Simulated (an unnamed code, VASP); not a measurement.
**One calculation of SiC, two programs**

The input INCAR:

```
SYSTEM = SiC
ALGO     = Normal         ! electronic algorithm
EDIFF    = 1E-6           ! SCF threshold, eV
ENCUT    = 520            ! plane-wave cutoff, eV
GGA      = PE             ! functional
ISIF     = 2              ! what is computed and relaxed
ISMEAR   = 0              ! smearing method
LASPH    = .True.         ! aspherical terms in the spheres
LCHARG   = .False.        ! write CHGCAR
LREAL    = .False.        ! projectors in reciprocal space
LWAVE    = .False.        ! write WAVECAR
NBANDS   = 26             ! bands
NELM     = 60             ! most SCF steps
PREC     = Accurate       ! precision mode
SIGMA    = 0.05           ! smearing width, eV
```

The input KPOINTS:

```
k-points
0
Gamma
  10 10 3
  0 0 0
```

File POSCAR:

```
SiC
1.0
   -3.0759982064      0.0000000000      0.0000000000
   -1.5379991032     -2.6638925888      0.0000000000
   -1.5378453033     -0.8878753998     10.0960000000
Si C
4 4
Direct
    0.1154384583      0.1154384583      0.6537500000
    0.2820884583      0.2820884583      0.1537500000
    0.3654467917      0.3654467917      0.9037500000
    0.5320967917      0.5320967917      0.4037500000
    0.0512782083      0.0512782083      0.8462500000
    0.2179282083      0.2179282083      0.3462500000
    0.6345865417      0.6345865417      0.0962500000
    0.4679365417      0.4679365417      0.5962500000
```

Input for the unnamed code:

```yaml
crystal:
  lattice:
    - [-3.0759982064, 0.0, 0.0]
    - [-1.5379991032, -2.6638925888, 0.0]
    - [-1.5378453033, -0.8878753998, 10.096]
  atoms:
    - { symbol: Si, position: [0.1154384583, 0.1154384583, 0.65375] }
    - { symbol: Si, position: [0.2820884583, 0.2820884583, 0.15375] }
    - { symbol: Si, position: [0.3654467917, 0.3654467917, 0.90375] }
    - { symbol: Si, position: [0.5320967917, 0.5320967917, 0.40375] }
    - { symbol: C, position: [0.0512782083, 0.0512782083, 0.84625] }
    - { symbol: C, position: [0.2179282083, 0.2179282083, 0.34625] }
    - { symbol: C, position: [0.6345865417, 0.6345865417, 0.09625] }
    - { symbol: C, position: [0.4679365417, 0.4679365417, 0.59625] }
basis:
  ecutwfc: 420
kpoints:
  mp_grid: { grid: [10, 10, 3] }
hamiltonian:
  xc: pbe
scf:
  occupations: { method: gaussian, width: 0.05 }
output:
  forces: true
  stress: true
  eigenvalues: true
```

Alike in both runs: task single point; functional PBE; k mesh 10 × 10 × 3; occupations gaussian, width 0.05 eV; no spin polarisation.

|  | VASP | unnamed code |
| --- | --- | --- |
| version | VASP 6.6.1 | unnamed code |
| potentials or method | VASP PAW PBE potentials, release 64 (Si, C) | scalar-relativistic, plane waves, PAW |
| plane-wave cutoff (eV) | 520 | 420 |
| valence electrons in the cell | 32 | 32 |

The unnamed code gave:

* gap on the k mesh at the Fermi level (eV): 0.31
* least direct gap on the mesh (eV): 1.46
* pressure (GPa): 2.0
* traceless stress, the component that is largest in VASP (GPa): 2.84
* rms of the force components (eV/Å): 0.378

Question: What did VASP give for the same quantities?

Answer: gap on the k mesh at the Fermi level (eV): 0.31; least direct gap on the mesh (eV): 1.45; pressure (GPa): 2.0; traceless stress, the component that is largest in VASP (GPa): 2.79; rms of the force components (eV/Å): 0.376.

Atom by atom the forces differ by 0.004 eV/Å (rms over components). The functional is the same, so the differences come from potentials, cutoffs and numerics.

Run times:

- unnamed code: 7.8 s of wall time on 2 threads of an Arm Neoverse V1, started by `dft run input.yaml --threads 2 --pin off --max-ram 5120MiB --backend cpu --events-out ev --progress --plain --runs-dir out`.

Each time is that of a single run on a shared host, so it is rough. A run may also have computed things that aren't shown. The unnamed code was a development build.
